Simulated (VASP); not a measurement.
Set up this calculation in VASP 6.6.1, as the native input.

* Task: single point
* Functional: r2SCAN
* Potentials or basis: VASP PAW PBE potentials, release 64 (Os)
* Cutoff: 660 eV
* k mesh: 18 × 18 × 18
* Occupations: fermi-dirac, width 0.1 eV
* Spin: no spin polarisation
* Dipole correction: no
* Further INCAR settings: ALGO = Normal; EDIFF = 1e-06; NBANDS = 10

Os:

```
CELL_PARAMETERS angstrom
0.00000 1.90659 1.90659
1.90659 0.00000 1.90659
1.90659 1.90659 0.00000
ATOMIC_POSITIONS crystal
Os 0.00000 0.00000 0.00000
```

This isn't the form of Os at room conditions, which is hcp.

These files were run (other wordings do the same):

POSCAR

```
Os
1.0
    0.0000000000      1.9065941399      1.9065941399
    1.9065941399      0.0000000000      1.9065941399
    1.9065941399      1.9065941399      0.0000000000
Os
1
Direct
    0.0000000000      0.0000000000      0.0000000000
```

INCAR.step1

```
ALGO     = Normal         # electronic algorithm
EDIFF    = 1E-5           # SCF threshold, eV
ENCUT    = 660            # plane-wave cutoff, eV
GGA      = PE             # functional
GGA_COMPAT= False        
ISMEAR   = -1             # smearing method
LASPH    = True           # aspherical terms in the spheres
LCHARG   = False          # write CHGCAR
LREAL    = False          # projectors in reciprocal space
LWAVE    = True           # write WAVECAR
NBANDS   = 10             # bands
NELM     = 120            # most SCF steps
PREC     = Accurate       # precision mode
SIGMA    = 0.1            # smearing width, eV
```

INCAR.step2

```
ALGO     = Normal         # electronic algorithm
EDIFF    = 1E-6           # SCF threshold, eV
ENCUT    = 660            # plane-wave cutoff, eV
GGA_COMPAT= False        
ISIF     = 2              # what is computed and relaxed
ISMEAR   = -1             # smearing method
ISTART   = 1            
LASPH    = True           # aspherical terms in the spheres
LCHARG   = False          # write CHGCAR
LMIXTAU  = True         
LREAL    = False          # projectors in reciprocal space
LWAVE    = False          # write WAVECAR
METAGGA  = R2SCAN         # meta-GGA
NBANDS   = 10             # bands
NELM     = 120            # most SCF steps
PREC     = Accurate       # precision mode
SIGMA    = 0.1            # smearing width, eV
```

KPOINTS

```
k-points
0
Gamma
  18 18 18
```

Potentials or basis: VASP PAW PBE potentials, release 64 (Os).

Run with:

```console
$ cat potpaw_PBE.64/Os/POTCAR > POTCAR
$ cp INCAR.step1 INCAR
$ mpirun -np 1 vasp_std > vasp.out
$ cp INCAR.step2 INCAR
$ mpirun -np 1 vasp_std > vasp.out
```

Results of the run:

| Property | Result |
| --- | --- |
| Pressure | 7.9 GPa |
| Band gap on the k mesh | zero (bands 4 and 5 overlap by 4.03 eV) |

Caveat: the cell stands under pressure; the PAW data sets were made with another functional, which shifts forces and pressure a little; spin-orbit coupling is left out, which moves the levels of the heavy elements.

Wall time 97 s on 1 thread of Intel Xeon 8481C (shared host), peak memory 0.18 GiB.
